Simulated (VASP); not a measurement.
Write the native input for VASP 6.6.1 that does the following.

```
Task                   : single point
Functional             : r2SCAN
Potentials or basis    : VASP PAW PBE potentials, release 64 (Pt, Se)
Cutoff                 : 550 eV
k mesh                 : 6 × 6 × 6
Occupations            : gaussian, width 0.05 eV
Spin                   : collinear spin
Starting moments       : [0.2, 0.13] μB
Hubbard terms          : Pt d U = 4.0 eV, J = 0.5 eV
Dipole correction      : no
LDAUTYPE               : 1
Hund's J               : 0.5
Further INCAR settings : ALGO = Normal; EDIFF = 1e-06; NBANDS = 19
```

Crystal: PtSe.

```xyz
2
Lattice="0.0000 2.7984 2.7984 2.7984 0.0000 2.7984 2.7984 2.7984 0.0000" Properties=species:S:1:pos:R:3 pbc="T T T"
Pt    2.7984    2.7984    2.7984
Se    0.0000    0.0000    0.0000
```

One way to write it, as run:

POSCAR

```
PtSe
1.0
    0.0000000000      2.7984111300      2.7984111300
    2.7984111300      0.0000000000      2.7984111300
    2.7984111300      2.7984111300      0.0000000000
Pt Se
1 1
Direct
    0.5000000000      0.5000000000      0.5000000000
    0.0000000000      0.0000000000      0.0000000000
```

INCAR.step1

```
ALGO = Normal
EDIFF = 1E-5
ENCUT = 550
GGA = PE
GGA_COMPAT = False
ISMEAR = 0
ISPIN = 2
LASPH = True
LCHARG = False
LDAU = True
LDAUJ = 0.5 0
LDAUL = 2 -1
LDAUTYPE = 1
LDAUU = 4 0
LMAXMIX = 4
LREAL = False
LWAVE = True
MAGMOM = 0.2 0.13
NBANDS = 19
NELM = 200
PREC = Accurate
SIGMA = 0.05
```

INCAR.step2

```
ALGO = Normal
EDIFF = 1E-6
ENCUT = 550
GGA_COMPAT = False
ISIF = 2
ISMEAR = 0
ISPIN = 2
ISTART = 1
LASPH = True
LCHARG = False
LDAU = True
LDAUJ = 0.5 0
LDAUL = 2 -1
LDAUPRINT = 1
LDAUTYPE = 1
LDAUU = 4 0
LMAXMIX = 4
LMIXTAU = True
LORBIT = 11
LREAL = False
LWAVE = False
MAGMOM = 0.2 0.13
METAGGA = R2SCAN
NBANDS = 19
NELM = 200
PREC = Accurate
SIGMA = 0.05
```

KPOINTS

```
k-points
0
Gamma
  6 6 6
```

Potentials or basis: VASP PAW PBE potentials, release 64 (Pt, Se).

The run is started by

```sh
$ cat potpaw_PBE.64/Pt/POTCAR potpaw_PBE.64/Se/POTCAR > POTCAR
$ cp INCAR.step1 INCAR
$ mpirun -np 1 vasp_std > vasp.out
$ cp INCAR.step2 INCAR
$ mpirun -np 1 vasp_std > vasp.out
```

It gave:

- Pressure: -17.3 GPa
- Net moment: 0.39 μB per cell
- Site moments: Pt +0.25; Se +0.09 μB
- Valence electrons inside the program's atomic spheres: Pt 9.10; Se 3.67

Caveat: the cell stands under tension; a moment this small can come from the mesh or the smearing; the PAW data sets were made with another functional, which shifts forces and pressure a little.

Wall time 99 s on 1 thread of Intel Xeon 8481C (shared host), peak memory 0.21 GiB.
